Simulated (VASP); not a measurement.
Runs of VASP 6.6.1 on Sr. The structure is that of space group P6/mmm (No. 191), or close to it. The cells are those of the table. This isn't the form of Sr at room conditions, which is fcc.

```csv
cell,gap on the mesh (eV),pressure (GPa)
"a = 10.644, b = 10.644, c = 4.711 Å, angles 90.0, 90.0, 120.0°, 1 atom",0.56,-0.1
"a = 11.599, b = 11.599, c = 3.967 Å, angles 90.0, 90.0, 120.0°, 1 atom",none,0.1
"a = 10.810, b = 10.810, c = 4.567 Å, angles 90.0, 90.0, 120.0°, 1 atom",(a),0.0
"a = 11.138, b = 11.138, c = 4.302 Å, angles 90.0, 90.0, 120.0°, 1 atom",0.39,0.0
"a = 11.836, b = 11.836, c = 3.810 Å, angles 90.0, 90.0, 120.0°, 1 atom",none,0.1
```

Alike in all rows: task single point; level LDA; potentials or basis VASP PAW LDA potentials, release 64 (Sr_sv); no spin polarisation; k mesh 6 × 6 × 8; cutoff (eV) 520; smearing gaussian 0.05 eV.

Problem. Estimate the missing entries.

Solution. (a) 0.50.

A k mesh can miss the band edges, and the runs leave out spin-orbit coupling on Sr.

A gap of «none» marks levels without a gap at the run's occupations.

Time and hardware: 5 timed runs behind this (LDA single point) took 2.1 to 3.2 min of wall time each (median 2.3 min), on one MPI rank of Intel Xeon Platinum 8559C (Emerald Rapids). Launch command: `mpirun -np 1 vasp_std > vasp.out`. The hosts were shared with other jobs.
